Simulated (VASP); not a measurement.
# BaTiO3 (Cm) in VASP: a series of runs

BaTiO3 is run at these levels: PBEsol; tasks: single point.

All numbers are computed with VASP 6.6.1; they aren't measurements. Logs are shortened: lines on timing, memory, paths and dates and some standing lists are left out, and cuts for length are marked.

## 1. The cell of the first run

The structure is monoclinic, space group Cm (No. 8). Conventional cell: a = 5.601 Å, b = 5.713 Å, c = 4.018 Å, α = 90.00°, β = 91.63°, γ = 90.00°. Within 3.6 Å of Ba (site symmetry m) lie 12 O at 2.76 to 2.91 Å and 8 Ti at 3.36 to 3.54 Å. Within 2.5 Å of Ti (site symmetry m) lie 6 O at 1.87 to 2.15 Å. O (site symmetry m) has 2 Ti at 1.87 to 2.15 Å within 2.5 Å. Within 3.0 Å of O (site symmetry 1) lie 2 Ti at 2.00 to 2.01 Å and 4 Ba at 2.76 to 2.91 Å and 8 O at 2.80 to 2.87 Å.

## 2. Single point, PBEsol (equal xy, yz and zx shear strains of -2 %)

Input file INCAR:

```
SYSTEM = BaTiO3
PREC = Accurate ; ENCUT = 520
EDIFF = 1E-7 ; ISMEAR = -1
SIGMA = 0.08 ; LREAL = .FALSE.
LASPH = .TRUE. ; NELM = 80
ALGO = Normal ; ISIF = 2
LWAVE = .FALSE. ; LCHARG = .TRUE.
GGA = PS ; LELF = .TRUE.
LVHAR = .TRUE. ; NBANDS = 28
```

Input file KPOINTS:

```
Automatic mesh
0
G
  7 7 7
  0 0 0
```

Input file POSCAR:

```
BaTiO3
1.0
    3.9998000000     -0.0399980000     -0.0399980000
   -0.0399980000      3.9998000000     -0.0399980000
   -0.0401800000     -0.0401800000      4.0180000000
Ba Ti O
1 1 3
Direct
    0.0000000000      0.0000000000      0.0000000000
    0.5000000000      0.5000000000      0.4820000000
    0.5000000000      0.5000000000      0.0160000000
    0.5000000000      0.0000000000      0.5150000000
    0.0000000000      0.5000000000      0.5150000000
```

Potentials or basis: VASP PAW PBE potentials, release 64 (Ba_sv, Ti_sv, O).

Started as:

```bash
cat potpaw_PBE.64/Ba_sv/POTCAR potpaw_PBE.64/Ti_sv/POTCAR potpaw_PBE.64/O/POTCAR > POTCAR
mpirun -np 1 vasp_std > vasp.out
```

OUTCAR:

```text
SYSTEM = BaTiO3
   PREC = Accurate
   ENCUT = 520
   EDIFF = 1E-7
   ISMEAR = -1
   LREAL = .FALSE.
   LASPH = .TRUE.
   NELM = 80
   ISIF = 2
   GGA = PS

 ion  position               nearest neighbor table
   1  0.000  0.000  0.000-   5 2.76   4 2.76   3 2.80   3 2.80   5 2.82   4 2.82   4 2.85   5 2.85
                             3 2.86   3 2.86   4 2.91   5 2.91   2 3.36   2 3.44   2 3.45   2 3.45
   2  0.500  0.500  0.482-   3 1.87   4 2.00   5 2.00   4 2.01   5 2.01   3 2.15   1 3.36   1 3.44
                             1 3.45   1 3.45   1 3.45   1 3.53   1 3.53   1 3.54
   3  0.500  0.500  0.016-   2 1.87   2 2.15   1 2.80   1 2.80   1 2.86   1 2.86
   4  0.500  0.000  0.515-   2 2.00   2 2.01   1 2.76   1 2.82   1 2.85   1 2.91
   5  0.000  0.500  0.515-   2 2.00   2 2.01   1 2.76   1 2.82   1 2.85   1 2.91

  LATTYP: Found a base centered monoclinic cell.
 ALAT       =     5.6005770344
 B/A-ratio  =     1.0200979445
 C/A-ratio  =     1.2140916598
 COS(beta)  =    -0.8068647163

  Lattice vectors:

 A1 = (  -3.9998000000,   0.0399980000,   0.0399980000)
 A2 = (   0.0399980000,  -3.9998000000,   0.0399980000)
 A3 = (   3.9196220000,   3.9196220000,   3.9380040000)

Analysis of symmetry for initial positions (statically):
=====================================================================
 Subroutine PRICEL returns:
 Original cell was already a primitive cell.

 Routine SETGRP: Setting up the symmetry group for a
 base centered monoclinic supercell.

 Subroutine GETGRP returns: Found  2 space group operations
 (whereof  2 operations were pure point group operations)
 out of a pool of  4 trial point group operations.

The static configuration has the point symmetry C_1h.

Analysis of symmetry for dynamics (positions and initial velocities):
=====================================================================
 Subroutine PRICEL returns:
 Original cell was already a primitive cell.

 Routine SETGRP: Setting up the symmetry group for a
 base centered monoclinic supercell.

 Subroutine GETGRP returns: Found  2 space group operations
 (whereof  2 operations were pure point group operations)
 out of a pool of  4 trial point group operations.

The dynamic configuration has the point symmetry C_1h.

 Subroutine INISYM returns: Found  2 space group operations
 (whereof  2 operations are pure point group operations),
 and found     1 'primitive' translations

----------------------------------------------------------------------------------------

                                     Primitive cell

  volume of cell :      64.2622

  direct lattice vectors                    reciprocal lattice vectors
     3.999800000 -0.039998000 -0.039998000     0.250063018  0.002525889  0.002525889
    -0.039998000  3.999800000 -0.039998000     0.002525889  0.250063018  0.002525889
    -0.040180000 -0.040180000  4.018000000     0.002514448  0.002514448  0.248930329

  length of vectors
     4.000199960  4.000199960  4.018401780     0.250088531  0.250088531  0.248955726

  position of ions in fractional coordinates (direct lattice)
     0.000000000  0.000000000  0.000000000
     0.500000000  0.500000000  0.482000000
     0.500000000  0.500000000  0.016000000
     0.500000000  1.000000000  0.515000000
     1.000000000  0.500000000  0.515000000

  ion indices of the primitive-cell ions
   primitive index   ion index
                 1           1
                 2           2
                 3           3
                 4           4
                 5           5

----------------------------------------------------------------------------------------

 KPOINTS: Automatic mesh

Automatic generation of k-mesh.
 Grid dimensions read from file:
 generate k-points for:    7    7    7

 Generating k-lattice:

  Cartesian coordinates                     Fractional coordinates (reciprocal lattice)
     0.035723288  0.000360841  0.000360841     0.142857143 -0.000000000 -0.000000000
     0.000360841  0.035723288  0.000360841    -0.000000000  0.142857143 -0.000000000
     0.000359207  0.000359207  0.035561476     0.000000000  0.000000000  0.142857143

  Length of vectors
     0.035726933  0.035726933  0.035565104

  Shift w.r.t. Gamma in fractional coordinates (k-lattice)
     0.000000000  0.000000000  0.000000000

 Subroutine IBZKPT returns following result:
 ===========================================

 Found    100 irreducible k-points:

 Following reciprocal coordinates:
            Coordinates               Weight
  0.000000  0.000000  0.000000      1.000000
  0.142857 -0.000000  0.000000      4.000000
  0.285714  0.000000 -0.000000      4.000000
  0.428571  0.000000  0.000000      4.000000
  0.142857  0.142857 -0.000000      2.000000
  0.285714  0.142857  0.000000      4.000000
[... 16 lines left out ...]
 -0.142857  0.000000  0.142857      4.000000
  0.142857  0.142857  0.142857      2.000000
 [... further k-points ...]
   k-points           NKPTS =    100   k-points in BZ     NKDIM =    100   number of bands    NBANDS=     28
   number of dos      NEDOS =    301   number of ions     NIONS =      5
   total plane-waves  NPLWV =  27000
   dimension x,y,z NGX =    30 NGY =   30 NGZ =   30
   dimension x,y,z NGXF=    60 NGYF=   60 NGZF=   60
   ions per type =               1   1   3
   NGX,Y,Z   is equivalent  to a cutoff of  12.47, 12.47, 12.41 a.u.
   NGXF,Y,Z  is equivalent  to a cutoff of  24.94, 24.94, 24.82 a.u.
 SYSTEM =  BaTiO3
   PREC   = accura    normal or accurate (medium, high low for compatibility)
   ISTART =      0    job   : 0-new  1-cont  2-samecut
   ICHARG =      2    charge: 1-file 2-atom 10-const
   ISPIN  =      1    spin polarized calculation?
   LNONCOLLINEAR =      F non collinear calculations
   LSORBIT =      F    spin-orbit coupling
   LASPH  =      T    aspherical Exc in radial PAW
   ENCUT  =  520.0 eV  38.22 Ry    6.18 a.u.   7.44  7.44  7.47*2*pi/ulx,y,z
   NELM   =     80;   NELMIN=  2; NELMDL= -5     # of ELM steps
   EDIFF  = 0.1E-06   stopping-criterion for ELM
   LREAL  =      F    real-space projection
   EDIFFG = 0.1E-05   stopping-criterion for IOM
   NSW    =      0    number of steps for IOM
   IBRION =     -1    ionic relax: 0-MD 1-quasi-New 2-CG
   NFREE  =      0    steps in history (QN), initial steepest desc. (CG)
   ISIF   =      2    stress and relaxation
   ISYM   =      2    0-nonsym 1-usesym 2-fastsym
   POTIM  = 0.5000    time-step for ionic-motion
   TEBEG  =    0.0;   TEEND  =   0.0 temperature during run
   PSTRESS=    0.0 pullay stress
   NELECT =      40.0000    total number of electrons
   NUPDOWN=      -1.0000    fix difference up-down
   EMIN   =  10.00;   EMAX   =-10.00  energy-range for DOS
   EFERMI =   0.00;   METHOD = LEGACY
   ISMEAR =    -1;   SIGMA  =   0.08  broadening in eV -4-tet -1-fermi 0-gaus
   EFERMI_NEDOS =   21; number of points for ismear=-14 and -15
   IALGO  =     38    algorithm
   IMIX   =      4    mixing-type and parameters
     AMIX     =   0.40;   BMIX     =  1.00
     AMIX_MAG =   1.60;   BMIX_MAG =  1.00
  volume/ion in A,a.u.               =      12.85        86.73
  Fermi-wavevector in a.u.,A,eV,Ry     =   1.397794  2.641447 26.583431  1.953827
  Thomas-Fermi vector in A             =   2.521015
   LORBIT       =      0    0 simple, 1 ext, 2 COOP (PROOUT), +10 PAW based schemes
   GGA     = PS    functional components
   LHFCALC =     F    Hartree Fock is set to
   AEXX    =    0.0000 exact exchange contribution
   IVDW    =     0    specifies the selected vdW correction
   LEPSILON=     F    determine dielectric tensor
   LRPA    =     F    only Hartree local field effects (RPA)
 non-spin polarized calculation
  energy-cutoff  :      520.00
  volume of cell :       64.26
 maximum number of plane-waves:      1755
 NGX is ok and might be reduce to    30

 number of electron      39.9999972 magnetization

 Free energy of the ion-electron system (eV)
  ---------------------------------------------------
  ext. energy  EPLUGINS =         0.00000000
  ---------------------------------------------------
  free energy    TOTEN  =       -41.95824756 eV

  energy without entropy =      -41.95824591  energy(sigma->0) =      -41.95824673

 E-fermi :   4.6257     XC(G=0): -11.5001

 val. band max:        3.6369251776   @ k =   0.4286   0.4286   0.4286
 cond. band min:       5.4345564533   @ k =   0.0000   0.0000   0.0000
 fundamental gap:      1.7976312757
 Fermi energy:         4.6257409896

 k-point     1 :       0.0000    0.0000    0.0000
  band No.  band energies     occupation
      1     -52.6020      2.00000
      2     -28.9733      2.00000
      3     -28.9306      2.00000
      4     -28.9169      2.00000
      5     -21.1044      2.00000
      6     -13.1395      2.00000
[... 20 lines left out ...]
     27       8.6210      0.00000
     28      10.7839      0.00000

 k-point     2 :       0.1429   -0.0000    0.0000
  band No.  band energies     occupation
      1     -52.6018      2.00000
      2     -28.9733      2.00000
      3     -28.9367      2.00000
      4     -28.9202      2.00000
      5     -21.0817      2.00000
      6     -13.1595      2.00000
[... 20 lines left out ...]
     27       9.0097      0.00000
     28      11.2680      0.00000

 k-point     3 :       0.2857    0.0000   -0.0000
  band No.  band energies     occupation
      1     -52.6013      2.00000
      2     -28.9753      2.00000
      3     -28.9545      2.00000
      4     -28.9214      2.00000
      5     -21.0299      2.00000
      6     -13.2614      2.00000
[... 20 lines left out ...]
     27       9.9899      0.00000
     28      11.9502      0.00000

 k-point     4 :       0.4286    0.0000    0.0000
  band No.  band energies     occupation
      1     -52.6009      2.00000
      2     -28.9832      2.00000
      3     -28.9636      2.00000
      4     -28.9212      2.00000
      5     -20.9873      2.00000
      6     -13.3748      2.00000
[... 578 lines left out ...]
     27      10.3527      0.00000
     28      12.2185      0.00000

 k-point    23 :      -0.1429    0.0000    0.1429
  band No.  band energies     occupation
      1     -52.6016      2.00000
      2     -28.9821      2.00000
      3     -28.9372      2.00000
      4     -28.9198      2.00000
      5     -21.0621      2.00000
      6     -13.1311      2.00000
[... 20 lines left out ...]
     27       9.3774      0.00000
     28      11.5865      0.00000

 k-point    24 :       0.1429    0.1429    0.1429
  band No.  band energies     occupation
      1     -52.6014      2.00000
      2     -28.9824      2.00000
      3     -28.9399      2.00000
      4     -28.9262      2.00000
      5     -21.0391      2.00000
      6     -13.1239      2.00000
[... 20 lines left out ...]
     27       9.7036      0.00000
     28      11.4470      0.00000

 [... further k-points ...]
[... 5 lines left out ...]
  --------------------------------------------------------------------------------------
  -------------------------------------------------------------------------------------
  Total       -0.8809354     -0.8809354     -0.2482081      1.0026592      0.9667143      0.9667142
  in kB      -21.9633872    -21.9633872     -6.1882986     24.9981923     24.1020198     24.1020166
  external PRESSURE =     -16.7050243 kB  Pullay stress =       0.0000000 kB

 VOLUME and BASIS-vectors are now :
 -----------------------------------------------------------------------------
  energy-cutoff  :      520.00
  volume of cell :       64.26
      direct lattice vectors                 reciprocal lattice vectors
     3.999800000 -0.039998000 -0.039998000     0.250063018  0.002525889  0.002525889
    -0.039998000  3.999800000 -0.039998000     0.002525889  0.250063018  0.002525889
    -0.040180000 -0.040180000  4.018000000     0.002514448  0.002514448  0.248930329

 POSITION                                       TOTAL-FORCE (eV/Angst)
 -----------------------------------------------------------------------------------
      0.00000      0.00000      0.00000        -0.000928     -0.000928     -0.082251
      1.96053      1.96053      1.89668         0.046245      0.046245      0.042676
      1.97926      1.97926      0.02429        -0.022846     -0.022846      0.365883
      1.97921     -0.04069      2.04927        -0.019356     -0.003115     -0.163154
     -0.04069      1.97921      2.04927        -0.003115     -0.019356     -0.163154
 -----------------------------------------------------------------------------------
    total drift:                                0.000087      0.000087     -0.000205

  FREE ENERGIE OF THE ION-ELECTRON SYSTEM (eV)
  ---------------------------------------------------
  free  energy   TOTEN  =       -41.9582475556 eV

  energy  without entropy=      -41.9582459114  energy(sigma->0) =      -41.95824673
```

Run time: 88 s. Hardware: 1 thread of Intel Xeon 6975P-C (Granite Rapids), shared host; peak memory 0.3 GiB.

Results:

| Property | Result |
| --- | --- |
| Free energy | -41.9582 eV |
| Pressure | -1.7 GPa |
| Largest force | 0.367 eV/Å |
| Band gap on the k mesh | 1.80 eV (least direct gap 1.94 eV) |

Forces in eV/Å, atoms in the order of the input:
```
Ba  -0.001 -0.001 -0.082
Ti   0.046  0.046  0.043
O   -0.023 -0.023  0.366
O   -0.019 -0.003 -0.163
O   -0.003 -0.019 -0.163
```

Stress tensor (GPa, compression positive):
```
-2.20  2.50  2.41
 2.50 -2.20  2.41
 2.41  2.41 -0.62
```

Caveat: the cell differs from its parent crystal (equal xy, yz and zx shear strains of -2 %); the PAW data sets were made with another functional, which shifts forces and pressure a little; spin-orbit coupling is left out, which moves the levels of the heavy elements. A k mesh can miss the band edges.

## 3. Single point, PBEsol (equal xy, yz and zx shear strains of +1 %)

Input file INCAR:

```
PREC     = Accurate       # precision mode
ENCUT    = 520            # plane-wave cutoff, eV
EDIFF    = 1E-7           # SCF threshold, eV
ISMEAR   = -1             # smearing method
SIGMA    = 0.08           # smearing width, eV
LREAL    = False          # projectors in reciprocal space
LASPH    = True           # aspherical terms in the spheres
NELM     = 60             # most SCF steps
ALGO     = Normal         # electronic algorithm
ISIF     = 2              # what is computed and relaxed
LWAVE    = False          # write WAVECAR
LCHARG   = False          # write CHGCAR
GGA      = PS             # functional
NBANDS   = 28             # bands
```

Input file KPOINTS:

```
Automatic mesh
0
Gamma
  7 7 7
```

Edit POSCAR of step 2 so:

```diff
@@ -2,5 +2,5 @@
 1.0
-    3.9998000000     -0.0399980000     -0.0399980000
-   -0.0399980000      3.9998000000     -0.0399980000
-   -0.0401800000     -0.0401800000      4.0180000000
+    3.9998000000      0.0199990000      0.0199990000
+    0.0199990000      3.9998000000      0.0199990000
+    0.0200900000      0.0200900000      4.0180000000
 Ba Ti O
```

Potentials or basis: VASP PAW PBE potentials, release 64 (Ba_sv, Ti_sv, O).

Started as:

```bash
cat potpaw_PBE.64/Ba_sv/POTCAR potpaw_PBE.64/Ti_sv/POTCAR potpaw_PBE.64/O/POTCAR > POTCAR
mpirun -np 1 vasp_std > vasp.out
```

Wall time 90 s (1 thread of Intel Xeon 6975P-C (Granite Rapids), shared host); peak memory 0.3 GiB.

It converged, with:

- Free energy: -41.9803 eV
- Pressure: -1.8 GPa
- Largest force: 0.363 eV/Å
- Band gap on the k mesh: 1.82 eV (least direct gap 2.02 eV)

Forces in eV/Å, atoms in the order of the input:
```
Ba  -0.001 -0.001 -0.083
Ti  -0.023 -0.023  0.047
O    0.013  0.013  0.363
O    0.010  0.001 -0.163
O    0.001  0.010 -0.163
```

Stress tensor (GPa, compression positive):
```
-2.29 -1.23 -1.19
-1.23 -2.29 -1.19
-1.19 -1.19 -0.70
```

Levels at points of the mesh, in eV from the valence-band top:
| k point | band 16 | band 17 | band 18 | band 19 | band 20 | band 21 | band 22 | band 23 | band 24 | band 25 |
| --- | --- | --- | --- | --- | --- | --- | --- | --- | --- | --- |
| (0.00, 0.00, 0.00) | -1.21 | -1.07 | -0.31 | -0.24 | -0.21 | 1.82 | 2.10 | 2.14 | 4.11 | 4.25 |

Caveat: the cell differs from its parent crystal (equal xy, yz and zx shear strains of +1 %); the PAW data sets were made with another functional, which shifts forces and pressure a little; spin-orbit coupling is left out, which moves the levels of the heavy elements.
